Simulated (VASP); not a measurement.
A run of VASP 6.6.1:

INCAR

```
SYSTEM = CdS
ALGO = Normal
EDIFF = 1E-6
ENCUT = 500
GGA_COMPAT = .False.
ISIF = 2
ISMEAR = 0
LASPH = .True.
LCHARG = .False.
LREAL = .False.
LWAVE = .False.
NBANDS = 46
NELM = 120
PREC = Accurate
SIGMA = 0.1
```

Contents of KPOINTS:

```
k-points
0
Gamma
  4 4 4
  0 0 0
```

Contents of POSCAR:

```
CdS
1.0
    4.0738980046      0.0000000000      0.0000000000
    0.0000000000      6.6385795572      0.0000000000
    0.0000000000      0.0000000000      7.0561982941
Cd S
4 4
Direct
    0.5000000000      0.0000000000      0.0000000000
    1.0000000000      0.5000000000      0.1666767000
    1.0000000000      0.0000000000      0.5000021000
    0.5000000000      0.5000000000      0.6666648000
    0.5000000000      0.6230000000      0.0000000000
    1.0000000000      0.1230000000      0.1666767000
    1.0000000000      0.6230000000      0.5000021000
    0.5000000000      0.1230000000      0.6666648000
```

Potentials or basis: VASP PAW LDA potentials, release 64 (Cd, S).

Run with:

```sh
$ cat potpaw_LDA.64/Cd/POTCAR potpaw_LDA.64/S/POTCAR > POTCAR
$ mpirun -np 1 vasp_std > vasp.out
```

Hardware: 1 thread of Oxide Virtual Turin-like Processor (shared host).

**Question.** How long does it take, and how much memory?

**Answer.** Wall time 8 min on 1 thread of Oxide Virtual Turin-like Processor, on a shared host, peak memory 0.28 GiB. Counts: scf iterations 19, k points 27.
